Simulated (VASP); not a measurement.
The system is Ti3Al.

```
Ti Al
1.0
     4.57043    0.00000    0.00000
     2.28521    3.95811    0.00000
     2.28521    1.31937    3.73174
Ti Al
3 1
Cartesian
  6.8556 3.9581 2.7988
  2.2852 1.3194 0.9329
  0.0000 0.0000 0.0000
  4.5704 2.6387 1.8659
```

- Program: VASP 6.6.1
- Task: relaxation of volume and atoms at fixed shape
- Functional: LDA
- Potentials or basis: VASP PAW LDA potentials, release 64 (Ti_sv, Al)
- Cutoff: 500 eV
- k mesh: 6 × 6 × 6
- Occupations: fermi-dirac, width 0.1 eV
- Spin: no spin polarisation

At the start: pressure -8.4 GPa; volume 16.88 Å³/atom.

Q: Where does the relaxation end?

A: Over 3 steps the energy falls by 34.3 meV/atom and the volume is 15.64 Å³/atom (-7.3 %); space group Fm-3m (No. 225, to 0.1 Å) before and after.

The path:
| step | energy change (eV) | largest force (eV/Å) | pressure (GPa) | volume (Å³) |
| --- | --- | --- | --- | --- |
| 1 | 0.0000 | 0.0000 | -8.35 | 67.51 |
| 2 | -0.0642 | 0.0000 | 7.46 | 59.27 |
| 3 | -0.1371 | 0.0000 | -0.06 | 62.57 |

Final structure:
```
CELL_PARAMETERS angstrom
4.45614 0.00000 0.00000
2.22807 3.85913 0.00000
2.22807 1.28638 3.63842
ATOMIC_POSITIONS crystal
Ti 0.75000 0.75000 0.75000
Ti 0.25000 0.25000 0.25000
Ti 0.00000 0.00000 0.00000
Al 0.50000 0.50000 0.50000
```

Time and hardware: the LDA cell relaxation behind this (4 atoms in its input) took 3.2 min of wall time on one MPI rank of Intel Xeon (Emerald Rapids). Launch command: `mpirun -np 1 vasp_std > vasp.out`. The host was shared with other jobs, which can slow a run.
